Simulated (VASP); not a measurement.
Here is a VASP 6.6.1 calculation.

The input INCAR:

```
SYSTEM = Sn
ALGO = Normal ; DIPOL = 0.5 0.5 0.500
EDIFF = 1E-7 ; EDIFFG = -0.03
ENCUT = 520 ; GGA = PS
IBRION = 2 ; IDIPOL = 3
ISIF = 2 ; ISMEAR = 0
KPAR = 4 ; LASPH = .True.
LCHARG = .False. ; LDIPOL = .True.
LREAL = .False. ; LWAVE = .False.
NELM = 80 ; NSW = 90
PREC = Accurate ; SIGMA = 0.1
```

KPOINTS

```
k-points
0
Gamma
  6 6 1
  0 0 0
```

The input POSCAR:

```
Sn
1.0
    4.6255804272      0.0000000000      0.0000000000
    0.0000000000      4.6255804272      0.0000000000
    0.0000000000      0.0000000000     25.1769482175
Sn
6
Selective dynamics
Direct
    0.0000000000      0.5000000000      0.3376104175  F F F
    0.0000000000      0.0000000000      0.4025662505  F F F
    0.5000000000      0.0000000000      0.4675220835  F F F
    0.5000000000      0.5000000000      0.5324779165  T T T
    0.0000000000      0.5000000000      0.5974337495  T T T
    0.0000000000      0.0000000000      0.6623895825  T T T
```

Potentials or basis: VASP PAW PBE potentials, release 64 (Sn_d).

The run is started by

```bash
$ cat potpaw_PBE.64/Sn_d/POTCAR > POTCAR
$ mpirun -np 4 vasp_std > vasp.out
```

Q: Estimate the band gap on the k mesh.

A: Zero (bands 42 and 43 overlap by 0.93 eV).

Q: Predict the energy gained by relaxing.

A: 0.2 meV/atom.

Step by step:
```
step  energy change (eV)  largest force on free atoms (eV/Å)  pressure (GPa)
   1              0.0000                              0.1015           -0.17
   2             -0.0005                              0.0642           -0.17
   3             -0.0010                              0.0229           -0.18
```

Caveat: the PAW data sets were made with another functional, which shifts forces and pressure a little; spin-orbit coupling is left out, which moves the levels of the heavy elements.

The PBEsol relaxation behind this (6 atoms in its input) needed 4.2 min of wall time on 4 MPI ranks of Intel Xeon 6975P-C (Granite Rapids). The host was shared, so the time is rough.
